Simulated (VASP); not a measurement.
# Os (I4/mmm) in VASP: single point with r2SCAN

Aim: the single point of Os with r2SCAN.

Everything below comes from runs of VASP 6.6.1. Logs are shortened: lines on timing, memory, paths and dates and some standing lists are left out, and cuts for length are marked.

## 1. The cell of the first run

It takes space group I4/mmm (No. 139, tetragonal). Conventional cell: a = 2.668 Å, b = 2.668 Å, c = 3.832 Å, α = 90.00°, β = 90.00°, γ = 90.00°. Os (site symmetry 4/mmm) has 12 Os at 2.67 to 2.69 Å within 3.5 Å.

This isn't the form of Os at room conditions, which is hcp.

## 2. Single point, r2SCAN (strain -0.030 along x and y, -0.015 along z)

POSCAR

```
Os
1.0
    0.0000000000      1.8866500000      1.9158250000
    1.8866500000      0.0000000000      1.9158250000
    1.8866500000      1.8866500000      0.0000000000
Os
1
Direct
    0.0000000000      0.0000000000      0.0000000000
```

INCAR.step1

```
  PREC = Accurate
  ENCUT = 620
  ISMEAR = 0
  SIGMA = 0.15
  LREAL = False
  LASPH = True
  NELM = 120
  NBANDS = 14
  GGA = PE
  ALGO = Normal
  EDIFF = 1E-5
  LWAVE = True
  LCHARG = False
  GGA_COMPAT = False
```

INCAR.step2

```
  PREC = Accurate
  ENCUT = 620
  EDIFF = 1E-6
  ISMEAR = 0
  SIGMA = 0.15
  LREAL = False
  LASPH = True
  NELM = 120
  ALGO = Normal
  ISIF = 2
  LWAVE = False
  LCHARG = True
  METAGGA = R2SCAN
  LMIXTAU = True
  LELF = True
  LVHAR = True
  NBANDS = 14
  ISTART = 1
  GGA_COMPAT = False
```

KPOINTS

```
regular mesh
0
Gamma
  20 20 20
```

Potentials or basis: VASP PAW PBE potentials, release 64 (Os_sv_GW).

The run is started by

```bash
> cat potpaw_PBE.64/Os_sv_GW/POTCAR > POTCAR
> cp INCAR.step1 INCAR
> mpirun -np 1 vasp_std > vasp.out
> cp INCAR.step2 INCAR
> mpirun -np 1 vasp_std > vasp.out
```

OUTCAR:

```text
PREC = Accurate
   ENCUT = 620
   EDIFF = 1E-6
   ISMEAR = 0
   LREAL = False
   LASPH = True
   NELM = 120
   ISIF = 2
   METAGGA = R2SCAN
   ISTART = 1

 ion  position               nearest neighbor table
   1  0.000  0.000  0.000-

  LATTYP: Found a body centered tetragonal cell.
 ALAT       =     2.6681260175
 C/A-ratio  =     1.4360828443

  Lattice vectors:

 A1 = (  -1.8866500000,   0.0000000000,   1.9158250000)
 A2 = (   1.8866500000,   0.0000000000,   1.9158250000)
 A3 = (   0.0000000000,   1.8866500000,  -1.9158250000)

Analysis of symmetry for initial positions (statically):
=====================================================================
 Subroutine PRICEL returns:
 Original cell was already a primitive cell.

 Routine SETGRP: Setting up the symmetry group for a
 body centered tetragonal supercell.

 Subroutine GETGRP returns: Found 16 space group operations
 (whereof 16 operations were pure point group operations)
 out of a pool of 16 trial point group operations.

The static configuration has the point symmetry D_4h.

Analysis of symmetry for dynamics (positions and initial velocities):
=====================================================================
 Subroutine PRICEL returns:
 Original cell was already a primitive cell.

 Routine SETGRP: Setting up the symmetry group for a
 body centered tetragonal supercell.

 Subroutine GETGRP returns: Found 16 space group operations
 (whereof 16 operations were pure point group operations)
 out of a pool of 16 trial point group operations.

The dynamic configuration has the point symmetry D_4h.

 Subroutine INISYM returns: Found 16 space group operations
 (whereof 16 operations are pure point group operations),
 and found     1 'primitive' translations

----------------------------------------------------------------------------------------

                                     Primitive cell

  volume of cell :      13.6386

  direct lattice vectors                    reciprocal lattice vectors
     0.000000000  1.886650000  1.915825000    -0.265020009  0.265020009  0.260984171
     1.886650000  0.000000000  1.915825000     0.265020009 -0.265020009  0.260984171
     1.886650000  1.886650000  0.000000000     0.265020009  0.265020009 -0.260984171

  length of vectors
     2.688834999  2.688834999  2.668126017     0.456709917  0.456709917  0.456709917

  position of ions in fractional coordinates (direct lattice)
     0.000000000  0.000000000  0.000000000

  ion indices of the primitive-cell ions
   primitive index   ion index
                 1           1

----------------------------------------------------------------------------------------

 KPOINTS: regular mesh

Automatic generation of k-mesh.
 Grid dimensions read from file:
 generate k-points for:   20   20   20

 Generating k-lattice:

  Cartesian coordinates                     Fractional coordinates (reciprocal lattice)
    -0.013251000  0.013251000  0.013049209     0.050000000  0.000000000  0.000000000
     0.013251000 -0.013251000  0.013049209     0.000000000  0.050000000  0.000000000
     0.013251000  0.013251000 -0.013049209    -0.000000000 -0.000000000  0.050000000

  Length of vectors
     0.022835496  0.022835496  0.022835496

  Shift w.r.t. Gamma in fractional coordinates (k-lattice)
     0.000000000  0.000000000  0.000000000

 Subroutine IBZKPT returns following result:
 ===========================================

 Found    641 irreducible k-points:

 Following reciprocal coordinates:
            Coordinates               Weight
  0.000000  0.000000  0.000000      1.000000
  0.050000  0.000000  0.000000      8.000000
  0.100000  0.000000  0.000000      8.000000
  0.150000  0.000000  0.000000      8.000000
  0.200000  0.000000  0.000000      8.000000
  0.250000  0.000000  0.000000      8.000000
[... 16 lines left out ...]
 -0.400000  0.050000  0.000000      8.000000
 -0.350000  0.050000  0.000000      8.000000
 [... further k-points ...]
   k-points           NKPTS =    641   k-points in BZ     NKDIM =    641   number of bands    NBANDS=     14
   number of dos      NEDOS =    301   number of ions     NIONS =      1
   total plane-waves  NPLWV =  13824
   dimension x,y,z NGX =    24 NGY =   24 NGZ =   24
   dimension x,y,z NGXF=    48 NGYF=   48 NGZF=   48
   ions per type =               1
   NGX,Y,Z   is equivalent  to a cutoff of  14.84, 14.84, 14.95 a.u.
   NGXF,Y,Z  is equivalent  to a cutoff of  29.68, 29.68, 29.91 a.u.
 SYSTEM =  unknown system
   PREC   = accura    normal or accurate (medium, high low for compatibility)
   ISTART =      1    job   : 0-new  1-cont  2-samecut
   ICHARG =      0    charge: 1-file 2-atom 10-const
   ISPIN  =      1    spin polarized calculation?
   LNONCOLLINEAR =      F non collinear calculations
   LSORBIT =      F    spin-orbit coupling
   LASPH  =      T    aspherical Exc in radial PAW
   ENCUT  =  620.0 eV  45.57 Ry    6.75 a.u.   5.46  5.46  5.42*2*pi/ulx,y,z
   NELM   =    120;   NELMIN=  2; NELMDL=  0     # of ELM steps
   EDIFF  = 0.1E-05   stopping-criterion for ELM
   LREAL  =      F    real-space projection
   EDIFFG = 0.1E-04   stopping-criterion for IOM
   NSW    =      0    number of steps for IOM
   IBRION =     -1    ionic relax: 0-MD 1-quasi-New 2-CG
   NFREE  =      0    steps in history (QN), initial steepest desc. (CG)
   ISIF   =      2    stress and relaxation
   ISYM   =      2    0-nonsym 1-usesym 2-fastsym
   POTIM  = 0.5000    time-step for ionic-motion
   TEBEG  =    0.0;   TEEND  =   0.0 temperature during run
   PSTRESS=    0.0 pullay stress
   NELECT =      16.0000    total number of electrons
   NUPDOWN=      -1.0000    fix difference up-down
   EMIN   =  10.00;   EMAX   =-10.00  energy-range for DOS
   EFERMI =   0.00;   METHOD = LEGACY
   ISMEAR =     0;   SIGMA  =   0.15  broadening in eV -4-tet -1-fermi 0-gaus
   EFERMI_NEDOS =   21; number of points for ismear=-14 and -15
   IALGO  =     38    algorithm
   IMIX   =      4    mixing-type and parameters
     AMIX     =   0.40;   BMIX     =  1.00
     AMIX_MAG =   1.60;   BMIX_MAG =  1.00
  volume/ion in A,a.u.               =      13.64        92.04
  Fermi-wavevector in a.u.,A,eV,Ry     =   1.726601  3.262803 40.561022  2.981151
  Thomas-Fermi vector in A             =   2.801882
   LORBIT       =      0    0 simple, 1 ext, 2 COOP (PROOUT), +10 PAW based schemes
   METAGGA = R2SCAN    functional components
   LHFCALC =     F    Hartree Fock is set to
   AEXX    =    0.0000 exact exchange contribution
   IVDW    =     0    specifies the selected vdW correction
   LEPSILON=     F    determine dielectric tensor
   LRPA    =     F    only Hartree local field effects (RPA)
 non-spin polarized calculation
 Gauss-broadening in eV      SIGMA  =   0.15
  energy-cutoff  :      620.00
  volume of cell :       13.64
 maximum number of plane-waves:       507
 NGX is ok and might be reduce to    24

 number of electron      16.0000000 magnetization

 Free energy of the ion-electron system (eV)
  ---------------------------------------------------
  ext. energy  EPLUGINS =         0.00000000
  ---------------------------------------------------
  free energy    TOTEN  =       -53.92091580 eV

  energy without entropy =      -53.91082177  energy(sigma->0) =      -53.91586878

 E-fermi :  13.9745     XC(G=0): -16.1995

 val. band max:       13.9731478369   @ k =   0.5000   0.3000   0.0000
 cond. band min:      13.9759568269   @ k =   0.5000   0.4000   0.0000
 fundamental gap:      0.0028089900
 Fermi energy:        13.9744657569

 k-point     1 :       0.0000    0.0000    0.0000
  band No.  band energies     occupation
      1     -74.7042      2.00000
      2     -32.8380      2.00000
      3     -32.8325      2.00000
      4     -32.8325      2.00000
      5       2.4197      2.00000
      6      10.5624      2.00000
      7      10.8123      2.00000
      8      10.8123      2.00000
      9      13.8388      1.79921
     10      14.1631      0.07527
     11      27.8135      0.00000
     12      33.6976      0.00000
     13      34.2744      0.00000
     14      34.2744      0.00000

 k-point     2 :       0.0500    0.0000    0.0000
  band No.  band energies     occupation
      1     -74.7015      2.00000
      2     -32.8676      2.00000
      3     -32.8409      2.00000
      4     -32.8369      2.00000
      5       2.5478      2.00000
      6      10.5583      2.00000
      7      10.7918      2.00000
      8      10.8704      2.00000
      9      13.7973      1.90517
     10      14.1140      0.18836
     11      28.0541      0.00000
     12      33.4364      0.00000
     13      34.1933      0.00000
     14      34.5022      0.00000

 k-point     3 :       0.1000    0.0000    0.0000
  band No.  band energies     occupation
      1     -74.6924      2.00000
      2     -32.9622      2.00000
      3     -32.8542      2.00000
      4     -32.8482      2.00000
      5       2.9196      2.00000
      6      10.4075      2.00000
      7      10.8799      2.00000
      8      11.0282      2.00000
      9      13.7021      1.98978
     10      13.9941      0.85288
     11      28.7246      0.00000
     12      32.3235      0.00000
     13      34.7743      0.00000
     14      35.1693      0.00000
[... 324 lines left out ...]
 k-point    23 :      -0.4000    0.0500    0.0000
  band No.  band energies     occupation
      1     -74.5841      2.00000
      2     -34.0116      2.00000
      3     -33.0385      2.00000
      4     -32.9763      2.00000
      5       5.7943      2.00000
      6      10.4369      2.00000
      7      10.8349      2.00000
      8      12.4114      2.00000
      9      15.8779      0.00000
     10      16.8216      0.00000
     11      24.8474      0.00000
     12      28.4450      0.00000
     13      34.8796      0.00000
     14      36.1228      0.00000

 k-point    24 :      -0.3500    0.0500    0.0000
  band No.  band energies     occupation
      1     -74.5965      2.00000
      2     -33.8966      2.00000
      3     -33.0240      2.00000
      4     -32.9567      2.00000
      5       5.7718      2.00000
      6      10.6145      2.00000
      7      10.9885      2.00000
      8      11.4002      2.00000
      9      15.2226      0.00000
     10      16.2362      0.00000
     11      25.9874      0.00000
     12      29.5407      0.00000
     13      35.9498      0.00000
     14      37.6881      0.00000

 [... further k-points ...]

------------------------ aborting loop because EDIFF is reached ----------------------------------------

  FORCE on cell =-STRESS in cart. coord.  units (eV):
  Direction    XX          YY          ZZ          XY          YZ          ZX
  --------------------------------------------------------------------------------------
  -------------------------------------------------------------------------------------
  Total        1.2950564      1.2950564      0.8447045      0.0000000      0.0000000      0.0000000
  in kB      152.1355634    152.1355634     99.2308825      0.0000000      0.0000000      0.0000000
  external PRESSURE =     134.5006697 kB  Pullay stress =       0.0000000 kB

 VOLUME and BASIS-vectors are now :
 -----------------------------------------------------------------------------
  energy-cutoff  :      620.00
  volume of cell :       13.64
      direct lattice vectors                 reciprocal lattice vectors
     0.000000000  1.886650000  1.915825000    -0.265020009  0.265020009  0.260984171
     1.886650000  0.000000000  1.915825000     0.265020009 -0.265020009  0.260984171
     1.886650000  1.886650000  0.000000000     0.265020009  0.265020009 -0.260984171

 POSITION                                       TOTAL-FORCE (eV/Angst)
 -----------------------------------------------------------------------------------
      0.00000      0.00000      0.00000         0.000000      0.000000      0.000000
 -----------------------------------------------------------------------------------
    total drift:                               -0.000000      0.000000      0.000000

  FREE ENERGIE OF THE ION-ELECTRON SYSTEM (eV)
  ---------------------------------------------------
  free  energy   TOTEN  =       -53.9209157955 eV

  energy  without entropy=      -53.9108217700  energy(sigma->0) =      -53.91586878
```

Run time: 2.8 min. Hardware: 1 thread of Intel Xeon 6975P-C (Granite Rapids), shared host; peak memory 0.3 GiB.

What came out:

```
Free energy            : -53.9209 eV
Pressure               : 13.5 GPa
Band gap on the k mesh : zero (bands 8 and 9 overlap by 4.28 eV)
```

Stress tensor (GPa, compression positive):
```
15.21  0.00  0.00
 0.00 15.21  0.00
 0.00  0.00  9.92
```

Levels at points of the mesh, in eV from the Fermi level:
```
           k point  band 4  band 5  band 6  band 7  band 8  band 9  band 10  band 11  band 12  band 13
(0.00, 0.00, 0.00)  -46.81  -11.55   -3.41   -3.16   -3.16   -0.14     0.19    13.84    19.72    20.30
(0.50, 0.00, 0.00)  -46.96   -8.31   -3.57   -3.32   -0.31    2.60     2.73     9.85    13.58    20.57
(0.50, 0.50, 0.00)  -47.24   -8.25   -7.48    2.18    2.61    3.42     3.42    12.87    12.87    13.12
(0.50, 0.00, 0.50)  -47.26   -8.24   -7.49    2.53    2.58    3.31     3.55    12.47    12.73    13.57
```

Caveat: the cell differs from its parent crystal (strain -0.030 along x and y, -0.015 along z); the stress differs along the axes, from 10 to 15 GPa; the PAW data sets were made with another functional, which shifts forces and pressure a little; spin-orbit coupling is left out, which moves the levels of the heavy elements.
